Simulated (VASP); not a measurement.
A run of VASP 6.6.1 is set up as follows.

Contents of INCAR:

```
SYSTEM = Ba8Zr8O23
  PREC = Accurate
  ENCUT = 520
  EDIFF = 1E-6
  ISMEAR = -1
  SIGMA = 0.05
  LREAL = Auto
  LASPH = .TRUE.
  NELM = 120
  ALGO = Normal
  ISIF = 2
  LWAVE = .FALSE.
  LCHARG = .FALSE.
  GGA = PS
  NELECT = 312.0
  NBANDS = 182
  GGA_COMPAT = .FALSE.
```

The input KPOINTS:

```
Automatic mesh
0
G
  1 1 1
  0 0 0
```

POSCAR

```
Ba8Zr8O23
1.0
    8.3619610000      0.0000000000      0.0000000000
    0.0000000000      8.3619610000      0.0000000000
    0.0000000000      0.0000000000      8.3619610000
Ba Zr O
8 8 23
Direct
    0.9805740000      0.9810630000      0.9982410000
    0.9899350000      0.9928430000      0.5048340000
    0.9764610000      0.5023580000      0.0023970000
    0.9825840000      0.4934390000      0.5005780000
    0.4992970000      0.9750090000      0.9994290000
    0.4920670000      0.9834140000      0.5031380000
    0.5028750000      0.5059850000      0.0051300000
    0.4959500000      0.4980990000      0.4998050000
    0.2402000000      0.2415970000      0.2333440000
    0.2399220000      0.2425740000      0.7667760000
    0.2397750000      0.7386110000      0.2555310000
    0.2394370000      0.7353710000      0.7473720000
    0.7344170000      0.2403990000      0.2554590000
    0.7337240000      0.2422100000      0.7467050000
    0.7407160000      0.7416460000      0.2551270000
    0.7395140000      0.7397840000      0.7500060000
    0.2441370000      0.2535480000      0.0003090000
    0.2703320000      0.7443260000      0.9955200000
    0.2774710000      0.7518140000      0.4978260000
    0.7399190000      0.2715700000      0.0009050000
    0.7458440000      0.2853060000      0.4997870000
    0.7533210000      0.7666680000      0.9966420000
    0.7589990000      0.7665320000      0.4990460000
    0.0099400000      0.2512610000      0.2914780000
    0.0078080000      0.2527900000      0.7105090000
    0.0048760000      0.7513670000      0.2229030000
    0.0042290000      0.7673250000      0.7561010000
    0.4913670000      0.2501600000      0.2851870000
    0.4899000000      0.2529630000      0.7142670000
    0.5039130000      0.7520620000      0.2268970000
    0.5024580000      0.7691960000      0.7558420000
    0.2570800000      0.0039680000      0.2798890000
    0.2526190000      0.0090310000      0.7147490000
    0.2582440000      0.4905450000      0.2845250000
    0.2533570000      0.4918920000      0.7126220000
    0.7701600000      0.0043300000      0.2420440000
    0.7668930000      0.0080740000      0.7566080000
    0.7689170000      0.5037300000      0.2371630000
    0.7689870000      0.5038650000      0.7626170000
```

Potentials or basis: VASP PAW PBE potentials, release 64 (Ba_sv, Zr_sv, O).

Launch:

```console
$ cat potpaw_PBE.64/Ba_sv/POTCAR potpaw_PBE.64/Zr_sv/POTCAR potpaw_PBE.64/O/POTCAR > POTCAR
$ mpirun -np 1 vasp_gam > vasp.out
```

What does it give for the largest force?

0.211 eV/Å.

Forces in eV/Å, atoms in the order of the input:
```
Ba   0.143  0.155  0.013
Ba   0.044  0.004 -0.069
Ba   0.164 -0.018 -0.034
Ba   0.080  0.136 -0.010
Ba   0.000  0.183  0.002
Ba   0.137  0.071 -0.047
Ba  -0.048 -0.074 -0.025
Ba   0.077  0.078  0.002
Zr   0.023  0.014  0.039
Zr   0.040  0.045 -0.035
Zr   0.041  0.011  0.003
Zr   0.031 -0.014 -0.008
Zr   0.034  0.022 -0.004
Zr   0.013  0.045  0.006
Zr   0.048  0.038 -0.004
Zr   0.046  0.035  0.000
O   -0.003  0.006  0.003
O   -0.065 -0.001  0.013
O   -0.074 -0.031  0.002
O    0.004 -0.076  0.000
O   -0.014 -0.073  0.007
O   -0.034 -0.065  0.002
O   -0.051 -0.056  0.017
O   -0.039 -0.029 -0.064
O   -0.032 -0.019  0.071
O   -0.044 -0.009  0.058
O   -0.059 -0.049 -0.009
O   -0.019 -0.011 -0.053
O   -0.020 -0.025  0.041
O   -0.042 -0.028  0.064
O   -0.043 -0.061 -0.021
O   -0.029 -0.019 -0.047
O   -0.020 -0.013  0.071
O   -0.032 -0.006 -0.058
O   -0.026 -0.028  0.045
O   -0.045 -0.031  0.025
O   -0.066 -0.047 -0.009
O   -0.072 -0.022  0.047
O   -0.048 -0.037 -0.034
```

Caveat: the k points lie up to 0.75 Å⁻¹ apart; the cell carries a net charge on a neutralising background, which shifts energy and pressure; the PAW data sets were made with another functional, which shifts forces and pressure a little.

Time and hardware: the PBEsol single point behind this (39 atoms in its input) took 6.6 min of wall time on one MPI rank of Intel Xeon 8481C. The host was shared, so the time is rough.
